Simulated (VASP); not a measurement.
The system is In2SiS.

```xyz
4
Lattice="4.2331 0.0000 0.0000 -2.1166 3.6660 0.0000 0.0000 0.0000 5.7282" Properties=species:S:1:pos:R:3 pbc="T T T"
In    0.0000    0.0000    4.5138
In    0.0000    0.0000    1.1355
Si    2.1166    1.2220    3.6001
S     2.1166    1.2220    0.3447
```

The cell was generated, and may not be a known phase.

- Program: VASP 6.6.1
- Task: relaxation of cell and atoms
- Functional: PBE
- Potentials or basis: VASP PAW PBE potentials, release 64 (In_d, Si, S)
- Cutoff: 500 eV
- k mesh: 4 × 4 × 3
- Occupations: gaussian, width 0.15 eV
- Spin: no spin polarisation

At the start: pressure 20.6 GPa; volume 22.22 Å³/atom.

How do energy, volume and symmetry change on relaxing?

Over 25 steps the energy falls by 854.4 meV/atom and the volume is 29.40 Å³/atom (+32.3 %); space group P3m1 (No. 156, to 0.1 Å) before and after.

The path:
```
step  energy change (eV)  largest force (eV/Å)  pressure (GPa)  volume (Å³)
   1              0.0000                7.0955           20.64        88.89
   2             -2.0556                1.2363           -4.69       130.84
   3             -2.3271                0.8585           -0.81       112.76
   4             -2.3296                0.8598           -1.27       114.18
   5             -2.3293                0.8431           -1.10       113.63
   6             -2.4104                0.8478           -0.08       111.01
   7             -2.4925                0.7572            4.13       103.40
   8             -2.4986                0.7979            3.02       105.07
   9             -2.5447                0.8440            3.00       105.61
  10             -2.6793                0.9176            3.02       107.25
  11             -2.8488                1.4963            3.37       110.58
  12             -2.9173                1.5078            2.78       112.28
  13             -3.0540                1.5638            1.22       117.47
  14             -2.9397                1.9654           -0.82       128.22
  15             -3.0703                1.6291            0.43       120.95
  16             -3.1868                1.3154           -0.47       121.96
  17             -3.3008                0.6636           -2.11       124.61
  18             -3.3421                0.5122           -1.54       122.33
  19             -3.3860                0.3650            0.04       117.15
  20             -3.3861                0.3573            0.15       116.84
  21             -3.3981                0.2525            0.23       116.74
  22             -3.4053                0.3716            0.41       116.57
  23             -3.4124                0.2349            0.03       117.40
  24             -3.4150                0.0870           -0.36       118.35
  25             -3.4174                0.0482           -0.19       117.61
```

Final structure:
```xyz
4
Lattice="4.4245 0.0000 0.0000 -2.2122 3.8317 0.0000 0.0000 0.0000 6.9371" Properties=species:S:1:pos:R:3 pbc="T T T"
In    0.0000    0.0000    4.5205
In    0.0000    0.0000    1.5824
Si    2.2122    1.2772    5.0868
S     2.2122    1.2772    0.4290
```

Caveat: the k points lie up to 0.41 Å⁻¹ apart in the final cell; the volume moved by over 15 % at a fixed basis, so the end points are rough; the relaxation stopped at a loose force limit of 0.08 eV/Å, so its end isn't a converged minimum.

The PBE cell relaxation behind this (4 atoms in its input) took 8.7 min on one MPI rank of Intel Xeon 8481C. Launch command: `mpirun -np 1 vasp_std > vasp.out`. The host was shared, so the time is rough.
